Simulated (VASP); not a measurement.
A run of VASP 6.6.1:

The input INCAR:

```
SYSTEM = Sb
ALGO = Normal ; EDIFF = 1E-7
EDIFFG = -0.005 ; ENCUT = 500
GGA = PS ; GGA_COMPAT = .False.
IBRION = 2 ; ISIF = 3
ISMEAR = -1 ; LASPH = .True.
LCHARG = .False. ; LREAL = .False.
LWAVE = .False. ; NELM = 120
NELMIN = 4 ; NSW = 32
PREC = Accurate ; PSTRESS = 2200.0
SIGMA = 0.05
```

The input KPOINTS:

```
k-points
0
Gamma
  18 18 18
  0 0 0
```

The input POSCAR:

```
Sb
1.0
   -1.4886179314      1.4886179314      1.4886179314
    1.4886179314     -1.4886179314      1.4886179314
    1.4886179314      1.4886179314     -1.4886179314
Sb
1
Direct
    0.0000000000      0.0000000000      0.0000000000
```

Potentials or basis: VASP PAW PBE potentials, release 64 (Sb).

Launch:

```sh
$ cat potpaw_PBE.64/Sb/POTCAR > POTCAR
$ mpirun -np 1 vasp_std > vasp.out
```

Hardware: 1 thread of Intel(R) Xeon(R) Processor (Emerald Rapids) (shared host).

Task: Estimate the wall time of this run.

Result: It took 36 s on 1 thread of Intel(R) Xeon(R) Processor (Emerald Rapids), with other jobs on the host, peak memory 0.14 GiB. Counts: scf iterations 30, k points 195, ion steps 4.
